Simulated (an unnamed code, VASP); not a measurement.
**One calculation of Sr, two programs**

```xyz
1
Lattice="-2.1184 2.1184 3.1776 2.1184 -2.1184 3.1776 2.1184 2.1184 -3.1776" Properties=species:S:1:pos:R:3 pbc="T T T"
Sr    0.0000    0.0000    0.0000
```

Alike in both runs: task single point; functional PBEsol; k mesh 16 × 16 × 16; occupations gaussian, width 0.15 eV; no spin polarisation.

|  | VASP | unnamed code |
| --- | --- | --- |
| version | VASP 6.6.1 | unnamed code |
| potentials or method | VASP PAW PBE potentials, release 64 (Sr_sv) | scalar-relativistic, plane waves, PAW |
| plane-wave cutoff (eV) | 520 | 420 |
| valence electrons in the cell | 10 | 10 |

```tsv
	VASP	unnamed code	unnamed code less VASP
gap on the k mesh at the Fermi level (eV)	none	none	-
pressure (GPa)	-1.0	-1.0	-0.01
traceless stress, the component that is largest in VASP (GPa)	-0.26	-0.26	0.000
```

VASP's potentials were made for PBE, not for PBEsol. A gap of «none» marks a metal or a gap that the smearing closes.

Cost of the runs:

- unnamed code: 20 s of wall time on 1 thread of an Arm Neoverse N1, started by `dft run input.yaml --threads 1 --pin off --max-ram 2560MiB --backend cpu --events-out ev --progress --plain --runs-dir out`.

Each run was timed once on a shared host, so it is rough. A time includes anything else that the run computed. The unnamed code was a development build. These times show the scale of the cost.
